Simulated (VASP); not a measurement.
## HfO2: single point with PBE+D3(BJ)

HfO2, a slab with vacuum:

```
O Hf
1.0
     5.12610    0.00000    0.00000
     0.00000    5.20218    0.00000
     0.00000    0.00000   27.74721
O Hf
16 8
Direct
  0.63479 0.24192 0.28832
  0.53613 0.75808 0.29618
  0.18324 0.33582 0.32207
  0.07314 0.83582 0.35672
  0.72025 0.25808 0.38261
  0.62159 0.74192 0.39047
  0.26870 0.16418 0.41636
  0.15860 0.66418 0.45101
  0.80062 0.23829 0.47605
  0.70820 0.75375 0.48735
  0.34568 0.32642 0.50905
  0.24833 0.82698 0.54882
  0.86838 0.27018 0.56851
  0.79745 0.75430 0.58714
  0.40494 0.20037 0.60199
  0.33863 0.69517 0.64908
  0.84450 0.54244 0.33151
  0.41188 0.04244 0.34727
  0.92997 0.95756 0.42581
  0.49734 0.45756 0.44157
  0.02007 0.54477 0.52132
  0.57998 0.04495 0.53574
  0.10940 0.96511 0.61983
  0.64689 0.45328 0.62871
```

```
Program             : VASP 6.6.1
Task                : single point
Functional          : PBE
Dispersion          : D3(BJ)
Potentials or basis : VASP PAW PBE potentials, release 64 (O, Hf_pv)
Cutoff              : 640 eV
k mesh              : 3 × 3 × 1
Occupations         : gaussian, width 0.05 eV
Spin                : no spin polarisation
```

| Property | Result |
| --- | --- |
| Largest force | 3.158 eV/Å |
| Band gap on the k mesh | zero (bands 88 and 89 overlap by 0.04 eV) |
| Dispersion energy per atom | -0.172 eV |

Forces in eV/Å, atoms in the order of the input:
```
O   -0.202  0.281  1.592
O    1.528  0.230  1.104
O   -0.711  0.231  0.183
O   -0.323  0.030  0.393
O    0.187  0.432  0.840
O    0.262 -0.291  1.364
O   -0.107  0.220  0.881
O   -0.183 -0.111  1.145
O   -0.069  0.145  1.020
O    0.039  0.167  0.950
O   -0.071 -0.252  0.809
O   -0.157  0.393  0.860
O   -0.039 -0.170  1.792
O    0.113 -0.144  0.831
O    0.064  0.074  0.962
O    0.019  0.073 -0.168
Hf  -1.179 -1.384 -1.081
Hf   0.433  0.399 -3.103
Hf   0.231  0.181 -1.836
Hf   0.021 -0.403 -1.885
Hf   0.173 -0.002 -1.911
Hf  -0.051  0.066 -1.713
Hf   1.040 -1.390 -1.551
Hf  -1.019  1.224 -1.477
```

Levels at points of the mesh, in eV from the Fermi level:
```
           k point  band 85  band 86  band 87  band 88  band 89  band 90  band 91  band 92
(0.00, 0.00, 0.00)    -0.66    -0.52    -0.36    -0.02     0.45     0.94     1.59     2.08
```

Wall time 48 min on 4 MPI ranks on Intel(R) Xeon(R) Platinum 8488C (Sapphire Rapids), on a shared host, peak memory 0.67 GiB a rank.

Caveat: the k points lie up to 0.41 Å⁻¹ apart; spin-orbit coupling is left out, which moves the levels of the heavy elements.
